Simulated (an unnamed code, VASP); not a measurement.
## One calculation of C, two programs

```
C
1.0
     2.31770    0.00000    0.00000
    -1.15885    2.00719    0.00000
     0.00000    0.00000   12.08690
C
12
Cartesian
  0.0000 0.0000 2.2586
  0.0000 0.0000 8.3020
  0.0000 0.0000 3.7849
  0.0000 0.0000 9.8283
  0.0000 1.3381 6.2945
  1.1589 0.6691 0.2511
  0.0000 1.3381 11.8358
  1.1589 0.6691 5.7924
  0.0000 1.3381 7.7968
  1.1589 0.6691 1.7533
  0.0000 1.3381 10.3336
  1.1589 0.6691 4.2901
```

Alike in both runs: task single point; functional LDA; k mesh 12 × 12 × 2; occupations gaussian, width 0.05 eV; no spin polarisation.

|  | VASP | unnamed code |
| --- | --- | --- |
| version | VASP 6.6.1 | unnamed code |
| potentials or method | VASP PAW LDA potentials, release 64 (C), cutoff 520 eV | scalar-relativistic, plane waves, PAW |
| valence electrons in the cell | 48 | 48 |

|  | VASP | unnamed code | unnamed code less VASP |
| --- | --- | --- | --- |
| gap on the k mesh at the Fermi level (eV) | 4.35 | 4.35 | -0.001 |
| least direct gap on the mesh (eV) | 4.35 | 4.35 | -0.001 |
| rms of the force components (eV/Å) | 0.446 | 0.436 | -0.0104 |

LDA's correlation is that of Perdew and Zunger in VASP and of Perdew and Wang (1992) in the unnamed code. Atom by atom the forces differ by 0.010 eV/Å (rms over components).

Cost of the runs:

- unnamed code: 5.3 s of wall time on 2 threads of an Arm Neoverse N1, started by `dft run input.yaml --threads 2 --pin off --max-ram 4096MiB --backend cpu --events-out ev --progress --plain --runs-dir out`.

Each run was timed once on a shared host, so it is rough. A run may also have computed things that aren't shown. The unnamed code was a development build. These times show the scale of the cost.
